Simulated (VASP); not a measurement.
# Ca32O31 (a cell with a defect) in VASP: single point with PBEsol

Aim: the single point of Ca32O31 (a cell with a defect) with PBEsol.

All numbers are computed with VASP 6.6.1; they aren't measurements. Logs are shortened: lines on timing, memory, paths and dates and some standing lists are left out, and cuts for length are marked.

## (1) The cell of the first run

The cell holds a defect, 63 atoms: a = 9.535 Å, b = 9.535 Å, c = 9.535 Å, α = 90.00°, β = 90.00°, γ = 90.00°.

## (2) Single point, PBEsol

The input, INCAR:

```
SYSTEM = Ca32O31
ALGO = Normal ; EDIFF = 1E-6
ENCUT = 520 ; GGA = PS
GGA_COMPAT = .False. ; ISIF = 2
ISMEAR = -1 ; ISYM = -1
LASPH = .True. ; LCHARG = .True.
LELF = .True. ; LREAL = Auto
LVHAR = .True. ; LWAVE = .False.
NBANDS = 290 ; NELM = 120
PREC = Accurate ; SIGMA = 0.05
```

The input, KPOINTS:

```
explicit points
1
Reciprocal
  0.25000000   0.25000000   0.25000000 1
```

The input, POSCAR:

```
Ca32O31
1.0
    9.5352000000      0.0000000000      0.0000000000
    0.0000000000      9.5352000000      0.0000000000
    0.0000000000      0.0000000000      9.5352000000
O Ca
31 32
Direct
    0.2502060000      0.9996470000      0.9998190000
    0.2501470000      0.9994930000      0.4997910000
    0.2499850000      0.4998630000      0.9998200000
    0.7500470000      0.9999050000      0.9998330000
    0.7501290000      0.9999430000      0.4995930000
    0.7501510000      0.5001090000      0.9998200000
    0.7498140000      0.4999320000      0.4996400000
    0.9999500000      0.2499400000      0.0002250000
    0.9992030000      0.2488130000      0.4998580000
    0.0000670000      0.7499640000      0.9998530000
    0.9991790000      0.7504630000      0.4997450000
    0.4999080000      0.2498060000      0.9997690000
    0.5007500000      0.2490900000      0.5000000000
    0.5001140000      0.7499400000      0.9998740000
    0.5010310000      0.7510030000      0.4999780000
    0.0001650000      0.9998220000      0.2501130000
    0.0001250000      0.9999010000      0.7497980000
    0.9988000000      0.4997450000      0.2490100000
    0.9990590000      0.4997180000      0.7505820000
    0.5002220000      0.9999000000      0.2499730000
    0.5000170000      0.9997950000      0.7496070000
    0.5009250000      0.4997970000      0.2488500000
    0.5008250000      0.5000320000      0.7507970000
    0.2500120000      0.2488400000      0.2490890000
    0.2498760000      0.2491160000      0.7509960000
    0.2501360000      0.7505110000      0.2488660000
    0.2501050000      0.7508200000      0.7507940000
    0.7497580000      0.2500450000      0.2497260000
    0.7497820000      0.2500650000      0.7497440000
    0.7499310000      0.7496940000      0.2499670000
    0.7500680000      0.7500350000      0.7496630000
    0.9996640000      0.9997630000      0.9997780000
    0.9988530000      0.9996740000      0.4999920000
    0.9988400000      0.4996500000      0.9995990000
    0.9946510000      0.4997900000      0.4998030000
    0.4999880000      0.9998810000      0.9999560000
    0.5010070000      0.9997410000      0.5000770000
    0.5008440000      0.4996060000      0.0002090000
    0.5052100000      0.4998180000      0.5001730000
    0.2496890000      0.2488040000      0.9998320000
    0.2496900000      0.2444540000      0.5000240000
    0.2497320000      0.7508990000      0.9998000000
    0.2503210000      0.7551260000      0.5002270000
    0.7498480000      0.2494760000      0.0001060000
    0.7499210000      0.2486040000      0.4998820000
    0.7499870000      0.7500500000      0.0000630000
    0.7497720000      0.7510330000      0.4999930000
    0.2498910000      0.9999260000      0.2489530000
    0.2499660000      0.9999210000      0.7510510000
    0.2494230000      0.4997870000      0.2445240000
    0.2502260000      0.4998000000      0.7552430000
    0.7498460000      0.9996960000      0.2495580000
    0.7498890000      0.9996140000      0.7505190000
    0.7499610000      0.4999570000      0.2489550000
    0.7496390000      0.4998800000      0.7510300000
    0.9999290000      0.2500160000      0.2500820000
    0.9999160000      0.2500800000      0.7494960000
    0.0002830000      0.7495280000      0.2502830000
    0.0003480000      0.7494560000      0.7496380000
    0.4995300000      0.2501300000      0.2503720000
    0.4998390000      0.2499200000      0.7496960000
    0.4995590000      0.7495100000      0.2500750000
    0.4996840000      0.7496540000      0.7500570000
```

Potentials or basis: VASP PAW PBE potentials, release 64 (O, Ca_sv).

Launch:

```bash
> cat potpaw_PBE.64/O/POTCAR potpaw_PBE.64/Ca_sv/POTCAR > POTCAR
> mpirun -np 1 vasp_std > vasp.out
```

OUTCAR:

```text
SYSTEM = Ca32O31
   EDIFF = 1E-6
   ENCUT = 520
   GGA = PS
   ISIF = 2
   ISMEAR = -1
   ISYM = -1
   LASPH = .True.
   LREAL = Auto
   NELM = 120
   PREC = Accurate

 ion  position               nearest neighbor table
   1  0.250  1.000  1.000-  42 2.37  49 2.37  48 2.38  40 2.38  36 2.38  32 2.39
   2  0.250  0.999  0.500-  43 2.33  41 2.34  48 2.39  37 2.39  49 2.40  33 2.40
   3  0.250  0.500  1.000-  51 2.33  50 2.33  38 2.39  42 2.39  40 2.39  34 2.39
   4  0.750  1.000  1.000-  53 2.38  44 2.38  32 2.38  52 2.38  46 2.38  36 2.38
   5  0.750  1.000  0.500-  45 2.37  33 2.37  47 2.37  37 2.38  52 2.38  53 2.39
   6  0.750  0.500  1.000-  34 2.37  55 2.37  54 2.38  38 2.38  46 2.38  44 2.39
[... 26 lines left out ...]
  33  0.999  1.000  0.500-   5 2.37   9 2.38  11 2.38  17 2.38  16 2.38   2 2.40
  34  0.999  0.500  1.000-   6 2.37  19 2.37  18 2.38   8 2.38  10 2.39   3 2.39
  35  0.995  0.500  0.500-   7 2.33  11 2.39  19 2.39  18 2.39   9 2.39
  36  0.500  1.000  1.000-   1 2.38  12 2.38  14 2.38  20 2.38   4 2.38  21 2.39
  37  0.501  1.000  0.500-  15 2.37   5 2.38  13 2.38  21 2.38  20 2.38   2 2.39
  38  0.501  0.500  0.000-  22 2.37   6 2.38  23 2.38  12 2.38  14 2.39   3 2.39
  39  0.505  0.500  0.500-   7 2.33  23 2.39  13 2.39  15 2.40  22 2.40
  40  0.250  0.249  1.000-  25 2.37   1 2.38  24 2.38   8 2.38  12 2.39   3 2.39
  41  0.250  0.244  0.500-   2 2.34   9 2.39  24 2.39  25 2.39  13 2.39
  42  0.250  0.751  1.000-   1 2.37  27 2.37  26 2.37  10 2.38  14 2.39   3 2.39
  43  0.250  0.755  0.500-   2 2.33  27 2.39  15 2.39  11 2.40  26 2.40
  44  0.750  0.249  0.000-   4 2.38  28 2.38  12 2.38   8 2.38  29 2.39   6 2.39
  45  0.750  0.249  0.500-   5 2.37  13 2.38   9 2.38  29 2.38  28 2.39   7 2.40
  46  0.750  0.750  0.000-   4 2.38  14 2.38  30 2.38   6 2.38  10 2.38  31 2.39
  47  0.750  0.751  0.500-  15 2.37   5 2.37  11 2.38  31 2.38  30 2.38   7 2.39
  48  0.250  1.000  0.249-  24 2.37   1 2.38  26 2.38  16 2.38  20 2.39   2 2.39
  49  0.250  1.000  0.751-   1 2.37  27 2.38  25 2.38  17 2.38  21 2.38   2 2.40
  50  0.249  0.500  0.245-   3 2.33  18 2.39  26 2.39  24 2.39  22 2.40
  51  0.250  0.500  0.755-   3 2.33  23 2.39  25 2.39  27 2.39  19 2.40
  52  0.750  1.000  0.250-  20 2.38   4 2.38  30 2.38   5 2.38  16 2.39  28 2.39
  53  0.750  1.000  0.751-   4 2.38  31 2.38  21 2.38  17 2.39  29 2.39   5 2.39
  54  0.750  0.500  0.249-  18 2.37  22 2.37   6 2.38  30 2.38  28 2.38   7 2.39
  55  0.750  0.500  0.751-   6 2.37  23 2.37  19 2.38  29 2.38  31 2.39   7 2.40
  56  1.000  0.250  0.250-  18 2.38   9 2.38   8 2.38  24 2.38  28 2.39  16 2.39
  57  1.000  0.250  0.749-  19 2.38   9 2.38  25 2.38  29 2.39  17 2.39   8 2.39
  58  0.000  0.750  0.250-  11 2.38  18 2.38  26 2.38  16 2.39  30 2.39  10 2.39
  59  0.000  0.749  0.750-  19 2.38  27 2.38  11 2.38  10 2.39  31 2.39  17 2.39
  60  0.500  0.250  0.250-  24 2.38  13 2.38  22 2.38  28 2.39  20 2.39  12 2.39
  61  0.500  0.250  0.750-  13 2.38  29 2.38  25 2.38  12 2.38  23 2.38  21 2.38
  62  0.500  0.750  0.250-  26 2.38  22 2.38  15 2.38  14 2.39  30 2.39  20 2.39
  63  0.500  0.750  0.750-  27 2.38  23 2.38  14 2.38  15 2.38  21 2.39  31 2.39

IMPORTANT INFORMATION: All symmetrisations will be switched off!
NOSYMM: (Re-)initialisation of all symmetry stuff for point group C_1.

----------------------------------------------------------------------------------------

                                     Primitive cell

  volume of cell :     866.9408

  direct lattice vectors                    reciprocal lattice vectors
     9.535200000  0.000000000  0.000000000     0.104874570  0.000000000  0.000000000
     0.000000000  9.535200000  0.000000000     0.000000000  0.104874570  0.000000000
     0.000000000  0.000000000  9.535200000     0.000000000  0.000000000  0.104874570

  length of vectors
     9.535200000  9.535200000  9.535200000     0.104874570  0.104874570  0.104874570

  position of ions in fractional coordinates (direct lattice)
     0.250206000  0.999647000  0.999819000
     0.250147000  0.999493000  0.499791000
     0.249985000  0.499863000  0.999820000
     0.750047000  0.999905000  0.999833000
     0.750129000  0.999943000  0.499593000
     0.750151000  0.500109000  0.999820000
[... 55 lines left out ...]
     0.499559000  0.749510000  0.250075000
     0.499684000  0.749654000  0.750057000

  ion indices of the primitive-cell ions
   primitive index   ion index
                 1           1
                 2           2
                 3           3
                 4           4
                 5           5
                 6           6
[... 55 lines left out ...]
                62          62
                63          63

----------------------------------------------------------------------------------------

 KPOINTS: explicit points

Read explicit list of k-points.

 Found      1 k-points:

 Following reciprocal coordinates:
            Coordinates               Weight
  0.250000  0.250000  0.250000      1.000000
   k-points           NKPTS =      1   k-points in BZ     NKDIM =      1   number of bands    NBANDS=    290
   number of dos      NEDOS =    301   number of ions     NIONS =     63
   total plane-waves  NPLWV = 373248
   dimension x,y,z NGX =    72 NGY =   72 NGZ =   72
   dimension x,y,z NGXF=   144 NGYF=  144 NGZF=  144
   ions per type =              31  32
   NGX,Y,Z   is equivalent  to a cutoff of  12.55, 12.55, 12.55 a.u.
   NGXF,Y,Z  is equivalent  to a cutoff of  25.11, 25.11, 25.11 a.u.
 SYSTEM =  Ca32O31
   PREC   = accura    normal or accurate (medium, high low for compatibility)
   ISTART =      0    job   : 0-new  1-cont  2-samecut
   ICHARG =      2    charge: 1-file 2-atom 10-const
   ISPIN  =      1    spin polarized calculation?
   LNONCOLLINEAR =      F non collinear calculations
   LSORBIT =      F    spin-orbit coupling
   LASPH  =      T    aspherical Exc in radial PAW
   ENCUT  =  520.0 eV  38.22 Ry    6.18 a.u.  17.73 17.73 17.73*2*pi/ulx,y,z
   NELM   =    120;   NELMIN=  2; NELMDL= -5     # of ELM steps
   EDIFF  = 0.1E-05   stopping-criterion for ELM
   LREAL  =      T    real-space projection
   EDIFFG = 0.1E-04   stopping-criterion for IOM
   NSW    =      0    number of steps for IOM
   IBRION =     -1    ionic relax: 0-MD 1-quasi-New 2-CG
   NFREE  =      0    steps in history (QN), initial steepest desc. (CG)
   ISIF   =      2    stress and relaxation
   ISYM   =     -1    0-nonsym 1-usesym 2-fastsym
   POTIM  = 0.5000    time-step for ionic-motion
   TEBEG  =    0.0;   TEEND  =   0.0 temperature during run
   PSTRESS=    0.0 pullay stress
   NELECT =     506.0000    total number of electrons
   NUPDOWN=      -1.0000    fix difference up-down
   EMIN   =  10.00;   EMAX   =-10.00  energy-range for DOS
   EFERMI =   0.00;   METHOD = LEGACY
   ISMEAR =    -1;   SIGMA  =   0.05  broadening in eV -4-tet -1-fermi 0-gaus
   EFERMI_NEDOS =   21; number of points for ismear=-14 and -15
   IALGO  =     38    algorithm
   IMIX   =      4    mixing-type and parameters
     AMIX     =   0.40;   BMIX     =  1.00
     AMIX_MAG =   1.60;   BMIX_MAG =  1.00
  volume/ion in A,a.u.               =      13.76        92.86
  Fermi-wavevector in a.u.,A,eV,Ry     =   1.368134  2.585398 25.467245  1.871790
  Thomas-Fermi vector in A             =   2.494125
   LORBIT       =      0    0 simple, 1 ext, 2 COOP (PROOUT), +10 PAW based schemes
   GGA     = PS    functional components
   LHFCALC =     F    Hartree Fock is set to
   AEXX    =    0.0000 exact exchange contribution
   IVDW    =     0    specifies the selected vdW correction
   LEPSILON=     F    determine dielectric tensor
   LRPA    =     F    only Hartree local field effects (RPA)
 non-spin polarized calculation
  energy-cutoff  :      520.00
  volume of cell :      866.94
 maximum number of plane-waves:     23336
 NGX is ok and might be reduce to    70

 number of electron     505.9999708 magnetization

 Free energy of the ion-electron system (eV)
  ---------------------------------------------------
  ext. energy  EPLUGINS =         0.00000000
  ---------------------------------------------------
  free energy    TOTEN  =      -417.08671605 eV

  energy without entropy =     -417.08654054  energy(sigma->0) =     -417.08662830

 E-fermi :   5.7690     XC(G=0): -10.8108

 val. band max:        5.2974767850   @ k =   0.2500   0.2500   0.2500
 cond. band min:       6.2741816862   @ k =   0.2500   0.2500   0.2500
 fundamental gap:      0.9767049012
 Fermi energy:         5.7690477533

 k-point     1 :       0.2500    0.2500    0.2500
  band No.  band energies     occupation
      1     -35.0042      2.00000
      2     -34.9663      2.00000
      3     -34.9648      2.00000
      4     -34.9638      2.00000
      5     -34.9382      2.00000
      6     -34.9366      2.00000
[... 257 lines left out ...]
    264       7.7316      0.00000
    265       7.7456      0.00000
 [bands above 265 left out]

------------------------ aborting loop because EDIFF is reached ----------------------------------------

  FORCE on cell =-STRESS in cart. coord.  units (eV):
  Direction    XX          YY          ZZ          XY          YZ          ZX
  --------------------------------------------------------------------------------------
  -------------------------------------------------------------------------------------
  Total        7.2104185      7.2196956      7.2154299     -0.1860071     -0.1909367     -0.1820118
  in kB       13.3254424     13.3425872     13.3347038     -0.3437563     -0.3528666     -0.3363726
  external PRESSURE =      13.3342445 kB  Pullay stress =       0.0000000 kB

 VOLUME and BASIS-vectors are now :
 -----------------------------------------------------------------------------
  energy-cutoff  :      520.00
  volume of cell :      866.94
      direct lattice vectors                 reciprocal lattice vectors
     9.535200000  0.000000000  0.000000000     0.104874570  0.000000000  0.000000000
     0.000000000  9.535200000  0.000000000     0.000000000  0.104874570  0.000000000
     0.000000000  0.000000000  9.535200000     0.000000000  0.000000000  0.104874570

 POSITION                                       TOTAL-FORCE (eV/Angst)
 -----------------------------------------------------------------------------------
      2.38576      9.53183      9.53347        -0.018236      0.015161      0.000940
      2.38520      9.53037      4.76561        -0.009006      0.023420      0.013410
      2.38366      4.76629      9.53348        -0.007901     -0.004700      0.003280
      7.15185      9.53429      9.53361        -0.001314     -0.001943     -0.000401
      7.15263      9.53466      4.76372        -0.006333     -0.002829      0.022643
      7.15284      4.76864      9.53348        -0.012662     -0.015945     -0.004392
[... 55 lines left out ...]
      4.76339      7.14673      2.38452         0.002929     -0.004192      0.008199
      4.76459      7.14810      7.15194         0.008686     -0.001097     -0.018356
 -----------------------------------------------------------------------------------
    total drift:                               -0.001646     -0.005989      0.000322

  FREE ENERGIE OF THE ION-ELECTRON SYSTEM (eV)
  ---------------------------------------------------
  free  energy   TOTEN  =      -417.0867160498 eV

  energy  without entropy=     -417.0865405414  energy(sigma->0) =     -417.08662830
```

Run time: 16 min. Hardware: 1 thread of Intel Xeon Platinum 8375C at 2.90GHz (Ice Lake), shared host; peak memory 0.82 GiB.

Results:

```
Free energy            : -417.0867 eV
Pressure               : 1.3 GPa
Largest force          : 0.033 eV/Å
Band gap on the k mesh : 0.98 eV
```

Forces in eV/Å, atoms in the order of the input:
```
O   -0.018  0.015  0.001
O   -0.009  0.023  0.013
O   -0.008 -0.005  0.003
O   -0.001 -0.002  0.000
O   -0.006 -0.003  0.023
O   -0.013 -0.016 -0.004
O    0.006 -0.008  0.021
O   -0.007 -0.015 -0.024
O   -0.013 -0.001  0.002
O   -0.007 -0.003 -0.001
O    0.003  0.011  0.015
O    0.000 -0.004  0.006
O    0.002 -0.010  0.003
O   -0.007 -0.001  0.002
O   -0.008 -0.014  0.008
O   -0.013 -0.002 -0.021
O   -0.012 -0.003  0.014
O    0.017 -0.002 -0.010
O   -0.002  0.006  0.011
O   -0.013 -0.003 -0.011
O    0.001  0.005  0.028
O   -0.016  0.001  0.008
O    0.001 -0.007  0.008
O   -0.018  0.004 -0.007
O    0.000 -0.014 -0.007
O   -0.013  0.010  0.005
O   -0.003 -0.001  0.006
O    0.010 -0.020  0.005
O    0.009 -0.019  0.015
O    0.004  0.018 -0.011
O   -0.003 -0.004  0.023
Ca   0.006  0.003  0.015
Ca  -0.001  0.000 -0.011
Ca  -0.013  0.014  0.019
Ca   0.001 -0.006 -0.003
Ca   0.014 -0.002  0.008
Ca   0.012  0.005 -0.018
Ca   0.020  0.015 -0.014
Ca  -0.008  0.014 -0.015
Ca   0.017 -0.010  0.013
Ca   0.004  0.012 -0.018
Ca   0.019  0.003  0.011
Ca  -0.004 -0.017 -0.013
Ca  -0.002  0.015 -0.007
Ca  -0.001  0.008 -0.008
Ca   0.000 -0.003 -0.004
Ca   0.009 -0.006 -0.011
Ca   0.009 -0.011 -0.007
Ca   0.002 -0.006 -0.005
Ca   0.021 -0.010  0.020
Ca  -0.004  0.008 -0.017
Ca   0.004  0.005  0.008
Ca   0.006  0.013 -0.030
Ca  -0.005 -0.004 -0.010
Ca   0.016  0.005 -0.005
Ca   0.009 -0.003  0.010
Ca   0.014  0.010  0.005
Ca   0.001  0.001  0.002
Ca  -0.009 -0.004 -0.016
Ca   0.005  0.005 -0.002
Ca  -0.015  0.014 -0.008
Ca   0.003 -0.004  0.008
Ca   0.009 -0.001 -0.018
```

Levels at points of the mesh, in eV from the valence-band top:
| k point | band 249 | band 250 | band 251 | band 252 | band 253 | band 254 | band 255 | band 256 | band 257 | band 258 |
| --- | --- | --- | --- | --- | --- | --- | --- | --- | --- | --- |
| (0.25, 0.25, 0.25) | -3.45 | -3.44 | -3.29 | -3.29 | 0.00 | 0.98 | 1.01 | 1.01 | 1.51 | 1.53 |

Caveat: the PAW data sets were made with another functional, which shifts forces and pressure a little.
